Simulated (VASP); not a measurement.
# InP (Fm-3m) in VASP: a series of runs

The runs below take InP through single point, relaxation of cell and atoms, with HSE06, PBEsol-based global hybrid with 25 % exact exchange.

Program: VASP 6.6.1. These are calculated values, not measurements. Logs are shortened: lines on timing, memory, paths and dates and some standing lists are left out, and cuts for length are marked.

**1. The cell of the first run**

The structure is cubic, space group Fm-3m (No. 225). The conventional cell has a = 5.501 Å, b = 5.501 Å, c = 5.501 Å, α = 90.00°, β = 90.00°, γ = 90.00°. Within 3.6 Å of In (site symmetry m-3m) lie 6 P at 2.75 Å. P (site symmetry m-3m) has 6 In at 2.75 Å within 3.6 Å.

**2. Single point, HSE06**

POSCAR reads:

```
InP
1.0
    0.0000000000      2.7502506615      2.7502506615
    2.7502506615      0.0000000000      2.7502506615
    2.7502506615      2.7502506615      0.0000000000
In P
1 1
Direct
    0.0000000000      0.0000000000      0.0000000000
    0.5000000000      0.5000000000      0.5000000000
```

INCAR.step1 reads:

```
SYSTEM = InP
ALGO = Normal ; EDIFF = 1E-5
ENCUT = 520 ; GGA = PE
ISIF = 2 ; ISMEAR = -1
LASPH = .True. ; LCHARG = .False.
LREAL = .False. ; LWAVE = .True.
NBANDS = 16 ; NELM = 60
PREC = Accurate ; SIGMA = 0.05
```

INCAR.step2 reads:

```
SYSTEM = InP
ALGO = Normal ; EDIFF = 1E-6
ENCUT = 520 ; GGA = PE
HFSCREEN = 0.2079 ; ISIF = 2
ISMEAR = -1 ; ISTART = 1
LASPH = .True. ; LCHARG = .False.
LHFCALC = .True. ; LREAL = .False.
LWAVE = .False. ; NBANDS = 16
NELM = 60 ; PREC = Accurate
PRECFOCK = Normal ; SIGMA = 0.05
```

KPOINTS reads:

```
k-points
0
Gamma
  6 6 6
  0 0 0
```

Potentials or basis: VASP PAW PBE potentials, release 64 (In_d, P).

Run with:

```bash
cat potpaw_PBE.64/In_d/POTCAR potpaw_PBE.64/P/POTCAR > POTCAR
cp INCAR.step1 INCAR
mpirun -np 1 vasp_std > vasp.out
cp INCAR.step2 INCAR
mpirun -np 1 vasp_std > vasp.out
```

OUTCAR:

```text
SYSTEM = InP
   EDIFF = 1E-6
   ENCUT = 520
   GGA = PE
   HFSCREEN = 0.2079
   ISIF = 2
   ISMEAR = -1
   ISTART = 1
   LASPH = .True.
   LHFCALC = .True.
   LREAL = .False.
   NELM = 60
   PREC = Accurate
   PRECFOCK = Normal

 ion  position               nearest neighbor table
   1  0.000  0.000  0.000-   2 2.75   2 2.75   2 2.75   2 2.75   2 2.75   2 2.75
   2  0.500  0.500  0.500-   1 2.75   1 2.75   1 2.75   1 2.75   1 2.75   1 2.75

  LATTYP: Found a face centered cubic cell.
 ALAT       =     5.5005013230

  Lattice vectors:

 A1 = (   0.0000000000,   2.7502506615,   2.7502506615)
 A2 = (   2.7502506615,   0.0000000000,   2.7502506615)
 A3 = (   2.7502506615,   2.7502506615,   0.0000000000)

Analysis of symmetry for initial positions (statically):
=====================================================================
 Subroutine PRICEL returns:
 Original cell was already a primitive cell.

 Routine SETGRP: Setting up the symmetry group for a
 face centered cubic supercell.

 Subroutine GETGRP returns: Found 48 space group operations
 (whereof 48 operations were pure point group operations)
 out of a pool of 48 trial point group operations.

The static configuration has the point symmetry O_h .

Analysis of symmetry for dynamics (positions and initial velocities):
=====================================================================
 Subroutine PRICEL returns:
 Original cell was already a primitive cell.

 Routine SETGRP: Setting up the symmetry group for a
 face centered cubic supercell.

 Subroutine GETGRP returns: Found 48 space group operations
 (whereof 48 operations were pure point group operations)
 out of a pool of 48 trial point group operations.

The dynamic configuration has the point symmetry O_h .

 Subroutine INISYM returns: Found 48 space group operations
 (whereof 48 operations are pure point group operations),
 and found     1 'primitive' translations

----------------------------------------------------------------------------------------

                                     Primitive cell

  volume of cell :      41.6051

  direct lattice vectors                    reciprocal lattice vectors
     0.000000000  2.750250661  2.750250661    -0.181801611  0.181801611  0.181801611
[... 81 lines left out ...]
   IBRION =     -1    ionic relax: 0-MD 1-quasi-New 2-CG
   NFREE  =      0    steps in history (QN), initial steepest desc. (CG)
   ISIF   =      2    stress and relaxation
   ISYM   =      3    0-nonsym 1-usesym 2-fastsym
   POTIM  = 0.5000    time-step for ionic-motion
   TEBEG  =    0.0;   TEEND  =   0.0 temperature during run
   PSTRESS=    0.0 pullay stress
   NELECT =      18.0000    total number of electrons
   NUPDOWN=      -1.0000    fix difference up-down
   EMIN   =  10.00;   EMAX   =-10.00  energy-range for DOS
   EFERMI =   0.00;   METHOD = LEGACY
   ISMEAR =    -1;   SIGMA  =   0.05  broadening in eV -4-tet -1-fermi 0-gaus
   EFERMI_NEDOS =   21; number of points for ismear=-14 and -15
   IALGO  =     38    algorithm
   IMIX   =      1    mixing-type and parameters
     AMIX     =   0.40;   BMIX     =  1.00
     AMIX_MAG =   1.60;   BMIX_MAG =  1.00
  volume/ion in A,a.u.               =      20.80       140.38
  Fermi-wavevector in a.u.,A,eV,Ry     =   1.238179  2.339819 20.858914  1.533087
  Thomas-Fermi vector in A             =   2.372715
   LORBIT       =      0    0 simple, 1 ext, 2 COOP (PROOUT), +10 PAW based schemes
   GGA     = PE    functional components
   LHFCALC =     T    Hartree Fock is set to
   PRECFOCK=normal    Normal, Fast or Accurate (Low or Medium for compatibility)
   ENCUT4O =  -1.0   cutoff for four orbital integrals eV
   NKREDX  =     1    reduce k-point grid by
   NKREDY  =     1    reduce k-point grid by
   NKREDZ  =     1    reduce k-point grid by
   AEXX    =    0.2500 exact exchange contribution
   HFSCREEN=    0.2079 screening length (either q_TF or 0.3 A-1)
   HFSCREENC=   0.2079 screening length for correlation (either q_TF or 0.3 A-1)
   ENCUTFOCK=  -1.0 apply spherical cutoff to Coloumb kernel
   IVDW    =     0    specifies the selected vdW correction
   LEPSILON=     F    determine dielectric tensor
   LRPA    =     F    only Hartree local field effects (RPA)
 non-spin polarized calculation
  energy-cutoff  :      520.00
  volume of cell :       41.61
 maximum number of plane-waves:      1139
 NGX is ok and might be reduce to    30

 number of electron      18.0000006 magnetization

 Free energy of the ion-electron system (eV)
  ---------------------------------------------------
  ext. energy  EPLUGINS =         0.00000000
  ---------------------------------------------------
  free energy    TOTEN  =        -9.33645082 eV

  energy without entropy =       -9.32168904  energy(sigma->0) =       -9.32906993

 E-fermi :   6.9700     XC(G=0):  -8.6851

 val. band max:        6.9462091465   @ k =   0.3333   0.0000   0.0000
 cond. band min:       7.1321669344   @ k =   0.5000   0.0000   0.0000
 fundamental gap:      0.1859577880
 Fermi energy:         6.9699945103

 k-point     1 :       0.0000    0.0000    0.0000
  band No.  band energies     occupation
      1      -9.0579      2.00000
      2      -9.0579      2.00000
      3      -9.0276      2.00000
      4      -9.0276      2.00000
      5      -9.0276      2.00000
      6      -6.6109      2.00000
[... 281 lines left out ...]
      3      -9.0453      2.00000
      4      -8.9568      2.00000
      5      -8.9083      2.00000
      6      -2.9675      2.00000
[... 8 lines left out ...]
     15      20.6070      0.00000
     16      21.6947      0.00000

------------------------ aborting loop because EDIFF is reached ----------------------------------------

  FORCE on cell =-STRESS in cart. coord.  units (eV):
  Direction    XX          YY          ZZ          XY          YZ          ZX
  --------------------------------------------------------------------------------------
  -------------------------------------------------------------------------------------
  Total       -0.1616920     -0.1616920     -0.1616920      0.0000000      0.0000000     -0.0000000
  in kB       -6.2266195     -6.2266195     -6.2266195      0.0000000      0.0000000     -0.0000000
  external PRESSURE =      -6.2266195 kB  Pullay stress =       0.0000000 kB

 VOLUME and BASIS-vectors are now :
 -----------------------------------------------------------------------------
  energy-cutoff  :      520.00
  volume of cell :       41.61
      direct lattice vectors                 reciprocal lattice vectors
     0.000000000  2.750250661  2.750250661    -0.181801611  0.181801611  0.181801611
     2.750250661  0.000000000  2.750250661     0.181801611 -0.181801611  0.181801611
     2.750250661  2.750250661  0.000000000     0.181801611  0.181801611 -0.181801611

 POSITION                                       TOTAL-FORCE (eV/Angst)
 -----------------------------------------------------------------------------------
      0.00000      0.00000      0.00000         0.000000     -0.000000     -0.000000
      2.75025      2.75025      2.75025        -0.000000      0.000000      0.000000
 -----------------------------------------------------------------------------------
    total drift:                                0.000002      0.000002      0.000002

  FREE ENERGIE OF THE ION-ELECTRON SYSTEM (eV)
  ---------------------------------------------------
  free  energy   TOTEN  =        -9.3364508192 eV

  energy  without entropy=       -9.3216890415  energy(sigma->0) =       -9.32906993
```

OUTCAR.step1:

```text
SYSTEM = InP
   EDIFF = 1E-5
   ENCUT = 520
   GGA = PE
   ISIF = 2
   ISMEAR = -1
   LASPH = .True.
[... 514 lines left out ...]
      0.00000      0.00000      0.00000         0.000000      0.000000     -0.000000
      2.75025      2.75025      2.75025         0.000000     -0.000000      0.000000
 -----------------------------------------------------------------------------------
    total drift:                               -0.000000      0.000000      0.000000

  FREE ENERGIE OF THE ION-ELECTRON SYSTEM (eV)
  ---------------------------------------------------
  free  energy   TOTEN  =        -7.9284919186 eV

  energy  without entropy=       -7.9158137254  energy(sigma->0) =       -7.92215282
```

It took 62 min on 1 thread of Intel Xeon 8259CL, shared host; peak memory 0.26 GiB.

What came out:

- Free energy: -9.3365 eV
- Pressure: -0.6 GPa
- Band gap on the k mesh: zero (bands 9 and 10 overlap by 2.68 eV)

Caveat: the PAW data sets were made with another functional, which shifts forces and pressure a little; spin-orbit coupling is left out, which moves the levels of the heavy elements.

**3. Relaxation of cell and atoms, PBEsol-based global hybrid with 25 % exact exchange**

This run uses another cell than the first one, of 21.23 Å³/atom.

POSCAR reads:

```
InP
1.0
    0.0000000000      2.7688340000      2.7688340000
    2.7688340000      0.0000000000      2.7688340000
    2.7688340000      2.7688340000      0.0000000000
In P
1 1
Direct
    0.0000000000      0.0000000000      0.0000000000
    0.5000000000      0.5000000000      0.5000000000
```

INCAR.step1 reads:

```
SYSTEM = InP
ALGO = All ; EDIFF = 1E-5
EDIFFG = -0.005 ; ENCUT = 510
GGA = PE ; GGA_COMPAT = .FALSE.
IBRION = 2 ; ISEARCH = 1
ISIF = 3 ; ISMEAR = -1
KPAR = 4 ; LASPH = .TRUE.
LCHARG = .FALSE. ; LREAL = .FALSE.
LWAVE = .TRUE. ; NBANDS = 16
NELM = 300 ; NELMIN = 4
NSW = 100 ; PREC = Accurate
SIGMA = 0.05
```

INCAR.step2 reads:

```
SYSTEM = InP
AEXX = 0.25 ; ALGO = All
EDIFF = 1E-7 ; EDIFFG = -0.01
ENCUT = 510 ; GGA = PS
GGA_COMPAT = .FALSE. ; IBRION = 2
ISEARCH = 1 ; ISIF = 3
ISMEAR = -1 ; ISTART = 1
KPAR = 4 ; LASPH = .TRUE.
LCHARG = .FALSE. ; LHFCALC = .TRUE.
LREAL = .FALSE. ; LWAVE = .FALSE.
NELM = 300 ; NELMIN = 4
NSW = 60 ; PREC = Accurate
PRECFOCK = Normal ; SIGMA = 0.05
```

KPOINTS reads:

```
k-points
0
G
  4 4 4
  0 0 0
```

Potentials or basis: VASP PAW PBE potentials, release 64 (In_d, P).

Run with:

```bash
cat potpaw_PBE.64/In_d/POTCAR potpaw_PBE.64/P/POTCAR > POTCAR
cp INCAR.step1 INCAR
mpirun -np 4 vasp_std > vasp.out
cp INCAR.step2 INCAR
mpirun -np 4 vasp_std > vasp.out
```

Run time: 28 min. Hardware: 4 MPI ranks of AMD EPYC 9R45 (Zen 5), shared host; peak memory 0.16 GiB.

The run converged. Its results:

```
Free energy                           : -10.6646 eV
Relaxed volume                        : 19.99 Å³/atom
Relaxed cell                          : a = 3.838 Å, b = 3.838 Å, c = 3.838 Å, α = 60.00°, β = 60.00°, γ = 60.00°
Space group after relaxing (to 0.1 Å) : Fm-3m (No. 225)
Energy gained by relaxing             : 20.7 meV/atom
Ionic steps                           : 3
Pressure after relaxing               : 0.0 GPa
Band gap on the k mesh                : zero (bands 9 and 10 overlap by 3.04 eV)
```

Step by step:
```
step  energy change (eV)  largest force (eV/Å)  pressure (GPa)  volume (Å³)
   1              0.0000                0.0000           -5.05        42.45
   2             -0.0229                0.0000            4.09        38.48
   3             -0.0414                0.0000           -0.01        39.99
```

Final structure:
```cif
data_structure
_symmetry_space_group_name_H-M 'P 1'
_symmetry_Int_Tables_number 1
_cell_length_a 3.8383
_cell_length_b 3.8383
_cell_length_c 3.8383
_cell_angle_alpha 60.000
_cell_angle_beta 60.000
_cell_angle_gamma 60.000
_cell_volume 39.99
loop_
_atom_site_label
_atom_site_type_symbol
_atom_site_fract_x
_atom_site_fract_y
_atom_site_fract_z
_atom_site_occupancy
In1 In 0.00000 0.00000 0.00000 1
P1 P 0.50000 0.50000 0.50000 1
```

Levels at points of the mesh, in eV from the Fermi level:
| k point | band 7 | band 8 | band 9 | band 10 | band 11 | band 12 |
| --- | --- | --- | --- | --- | --- | --- |
| (0.00, 0.00, 0.00) | -1.07 | -1.06 | -1.05 | 1.75 | 7.92 | 7.92 |
| (0.50, 0.00, 0.00) | -8.54 | -0.51 | 0.05 | 3.13 | 3.96 | 3.98 |
| (0.50, 0.50, 0.00) | -6.70 | -3.55 | -3.54 | -2.98 | 4.26 | 11.67 |

Caveat: the k points lie up to 0.50 Å⁻¹ apart in the final cell, too coarse for converged energies and pressures of a metal; the PAW data sets were made with another functional, which shifts forces and pressure a little; spin-orbit coupling is left out, which moves the levels of the heavy elements.

The gap in the log of VASP goes by the Fermi energy; the results here count the filled bands.